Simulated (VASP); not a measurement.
# RaAlGe (P-6m2) in VASP: notebook, part 2 of 2

VASP 6.6.1. The steps go on from the part before.

### 3 Relaxation of shape and atoms at fixed volume, PBEsol

INCAR reads:

```
SYSTEM = RaAlGe
PREC = Accurate ; ENCUT = 600
EDIFF = 1E-6 ; ISMEAR = 0
SIGMA = 0.05 ; LREAL = .FALSE.
LASPH = .TRUE. ; NELM = 100
ALGO = Normal ; ISIF = 4
LWAVE = .FALSE. ; LCHARG = .FALSE.
GGA = PS ; IBRION = 2
NSW = 60 ; EDIFFG = -0.01
```

KPOINTS reads:

```
Automatic mesh
0
G
  8 8 6
  0 0 0
```

POSCAR reads:

```
RaAlGe
1.0
    4.3518067191      0.0000000000      0.0000000000
   -2.1759033595      3.7687751711      0.0000000000
    0.0000000000      0.0000000000      5.3355588710
Al Ra Ge
1 1 1
Direct
    0.6666666667      0.3333333333      0.5000000000
    0.0000000000      0.0000000000      0.0000000000
    0.3333333333      0.6666666667      0.5000000000
```

Potentials or basis: VASP PAW PBE potentials, release 64 (Al, Ra_sv, Ge_d).

On the command line:

```bash
> cat potpaw_PBE.64/Al/POTCAR potpaw_PBE.64/Ra_sv/POTCAR potpaw_PBE.64/Ge_d/POTCAR > POTCAR
> mpirun -np 1 vasp_std > vasp.out
```

OUTCAR:

```text
SYSTEM = RaAlGe
   PREC = Accurate
   ENCUT = 600
   EDIFF = 1E-6
   ISMEAR = 0
   LREAL = .FALSE.
   LASPH = .TRUE.
   NELM = 100
   ISIF = 4
   GGA = PS
   IBRION = 2
   NSW = 60
   EDIFFG = -0.01

 ion  position               nearest neighbor table
   1  0.667  0.333  0.500-   3 2.51   3 2.51   3 2.51
   2  0.000  0.000  0.000-
   3  0.333  0.667  0.500-   1 2.51   1 2.51   1 2.51

  LATTYP: Found a hexagonal cell.
 ALAT       =     4.3518067191
 C/A-ratio  =     1.2260560304

  Lattice vectors:

 A1 = (   4.3518067191,   0.0000000000,   0.0000000000)
 A2 = (  -2.1759033595,   3.7687751711,   0.0000000000)
 A3 = (   0.0000000000,   0.0000000000,   5.3355588710)

Analysis of symmetry for initial positions (statically):
=====================================================================
 Subroutine PRICEL returns:
 Original cell was already a primitive cell.

 Routine SETGRP: Setting up the symmetry group for a
 hexagonal supercell.

 Subroutine GETGRP returns: Found 12 space group operations
 (whereof 12 operations were pure point group operations)
[... 171 lines left out ...]

  FORCE on cell =-STRESS in cart. coord.  units (eV):
  Direction    XX          YY          ZZ          XY          YZ          ZX
  --------------------------------------------------------------------------------------
  -------------------------------------------------------------------------------------
  Total        0.1348827      0.1348827      0.0626947      0.0000000      0.0000000      0.0000000
  in kB        2.4695452      2.4695452      1.1478674      0.0000000      0.0000000      0.0000000
  external PRESSURE =       2.0289860 kB  Pullay stress =       0.0000000 kB
[... 61 lines left out ...]
--------------------------------------- Ionic step        3  -------------------------------------------

 number of electron      26.9999994 magnetization

 Free energy of the ion-electron system (eV)
  ---------------------------------------------------
  ext. energy  EPLUGINS =         0.00000000
  ---------------------------------------------------
  free energy    TOTEN  =       -11.72307645 eV

  energy without entropy =      -11.72009426  energy(sigma->0) =      -11.72158535

 E-fermi :   4.9871     XC(G=0):  -9.5713

 val. band max:        4.8443821692   @ k =   0.0000   0.0000   0.1667
 cond. band min:       4.9879763278   @ k =   0.2500   0.2500   0.1667
 fundamental gap:      0.1435941586
 Fermi energy:         4.9870658927

 k-point     1 :       0.0000    0.0000    0.0000
  band No.  band energies     occupation
      1     -24.8966      2.00000
      2     -19.1968      2.00000
      3     -19.1968      2.00000
      4     -19.1747      2.00000
      5     -19.1667      2.00000
      6     -19.1667      2.00000
[... 457 lines left out ...]
      4     -19.1729      2.00000
      5     -19.1675      2.00000
      6     -19.1671      2.00000
[... 9 lines left out ...]
     16       8.3858      0.00000
     17       8.9600      0.00000

 [... further k-points ...]
[... 5 lines left out ...]
  --------------------------------------------------------------------------------------
  -------------------------------------------------------------------------------------
  Total        0.0623156      0.0623156      0.0431218      0.0000000      0.0000000      0.0000000
  in kB        1.1409266      1.1409266      0.7895105      0.0000000      0.0000000      0.0000000
  external PRESSURE =       1.0237879 kB  Pullay stress =       0.0000000 kB
[... 18 lines left out ...]
  FREE ENERGIE OF THE ION-ELECTRON SYSTEM (eV)
  ---------------------------------------------------
  free  energy   TOTEN  =       -11.7230764490 eV

  energy  without entropy=      -11.7200942587  energy(sigma->0) =      -11.72158535

 reached required accuracy - stopping structural energy minimisation
```

CONTCAR:

```text
RaAlGe
   1.00000000000000
     4.3585528760941452    0.0000000000005009    0.0000000000000000
    -2.1792764379965615    3.7746175144345897   -0.0000000000000000
    -0.0000000000000000    0.0000000000000000    5.3190549245267409
  Al              Ra              Ge
     1     1     1
Direct
     0.6666666667000030    0.3333333332999970    0.5000000000000000
     0.0000000000000000    0.0000000000000000    0.0000000000000000
     0.3333333332999970    0.6666666667000030    0.5000000000000000

  0.00000000E+00  0.00000000E+00  0.00000000E+00
  0.00000000E+00  0.00000000E+00  0.00000000E+00
  0.00000000E+00  0.00000000E+00  0.00000000E+00
```

It took 2.1 min on 1 thread of Intel Xeon Platinum 8488C (Sapphire Rapids), shared host; peak memory 0.32 GiB.

What came out:

* Free energy: -11.7231 eV
* Energy gained by relaxing: 0.1 meV/atom
* Ionic steps: 3
* Pressure after relaxing: 0.1 GPa
* Band gap on the k mesh: zero (an odd number of electrons rules out a gap without spin polarisation)

Step by step:
```
step  energy change (eV)  largest force (eV/Å)  pressure (GPa)  volume (Å³)
   1              0.0000                0.0000            0.20        87.51
   2             -0.0001                0.0000            0.12        87.51
   3             -0.0003                0.0000            0.10        87.51
```

Final structure:
```
Al Ra Ge
1.0
     4.35855    0.00000    0.00000
    -2.17928    3.77462    0.00000
     0.00000    0.00000    5.31905
Al Ra Ge
1 1 1
Cartesian
  2.1793 1.2582 2.6595
  0.0000 0.0000 0.0000
  0.0000 2.5164 2.6595
```

Caveat: the PAW data sets were made with another functional, which shifts forces and pressure a little; spin-orbit coupling is left out, which moves the levels of the heavy elements.

The gap in the log of VASP goes by the Fermi energy; the results here count the filled bands.